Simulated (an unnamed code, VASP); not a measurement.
**Two plane-wave programs on BaTiO3**

```xyz
5
Lattice="4.0915 0.0000 0.0000 0.0000 4.0915 0.0000 0.0000 0.0000 4.1124" Properties=species:S:1:pos:R:3 pbc="T T T"
Ba    0.0000    0.0000    4.0820
Ti    2.0457    2.0457    1.9514
O     2.0457    2.0457    0.1298
O     2.0457    0.0000    2.1164
O     0.0000    2.0457    2.1164
```

Change from the starting cell: strain +0.030 along x and y, +0.000 along z, atoms carried along.

Alike in both runs: task single point; functional r2SCAN; k mesh 8 × 8 × 8; occupations gaussian, width 0.05 eV; no spin polarisation.

```csv
,VASP,unnamed code
version,VASP 6.6.1,unnamed code
potentials or method,"VASP PAW PBE potentials, release 64 (Ba_sv, Ti_sv, O)","scalar-relativistic, plane waves, PAW"
plane-wave cutoff (eV),520,500
valence electrons in the cell,40,40
```

```tsv
	VASP	unnamed code	unnamed code less VASP
gap on the k mesh at the Fermi level (eV)	2.07	2.09	+0.018
least direct gap on the mesh (eV)	2.54	2.53	-0.008
pressure (GPa)	-7.3	-8.9	-1.59
traceless stress, the component that is largest in VASP (GPa)	3.39	3.15	-0.237
rms of the force components (eV/Å)	0.032	0.079	+0.0471
```

VASP's potentials were made for PBE, not for r2SCAN. Atom by atom the forces differ by 0.065 eV/Å (rms over components). With one functional, cell and mesh, what is left measures potentials, basis and numerics.

Spin-orbit coupling is off throughout.

Time and hardware:

|  | VASP | unnamed code |
| --- | --- | --- |
| wall time | not given | 16 s |
| run on | 1 core | 2 threads |
| processor | Intel Xeon 6975P-C (Granite Rapids) | Intel Xeon Platinum 8259CL (Skylake/Cascade Lake) |
| launch command | `mpirun -np 1 vasp_std > vasp.out` | `dft run input.yaml --threads 2 --pin off --max-ram 5120MiB --backend cpu --events-out ev --progress --plain --runs-dir out` |

Each run was timed once on a shared host, so it is rough. A time includes anything else that the run computed. The unnamed code was a development build. These times show the scale of the cost.
